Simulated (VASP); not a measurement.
The system is BN.

```
B N
1.0
     2.49824    0.00000    0.00000
    -1.24912    2.16354    0.00000
     0.00000    0.00000    6.63570
B N
2 2
Direct
  0.33333 0.66667 0.25000
  0.66667 0.33333 0.75000
  0.33333 0.66667 0.75000
  0.66667 0.33333 0.25000
```

Base run:

- Program: VASP 6.6.1
- Functional: PBE
- Dispersion: D3(BJ)
- Potentials or basis: VASP PAW PBE potentials, release 64 (B, N)
- Cutoff: 600 eV
- k mesh: 9 × 9 × 4
- Occupations: gaussian, width 0.02 eV
- Spin: no spin polarisation

Its results: band gap on the k mesh 4.41 eV (least direct gap 4.66 eV); pressure 2.3 GPa.

The run is repeated on the same cell with these changes: k mesh from 9 × 9 × 4 to 15 × 15 × 6. What comes out?

Band gap on the k mesh 4.30 eV (least direct gap 4.66 eV); pressure 2.3 GPa.

A k mesh can miss the band edges.

Timing: of two timed runs behind this (PBE+D3(BJ) single point; inputs of 4 atoms), the shorter took 23 s of wall time and the longer 2.1 min, on one MPI rank of Intel Xeon 8481C. The hosts were shared with other jobs, which can slow a run.
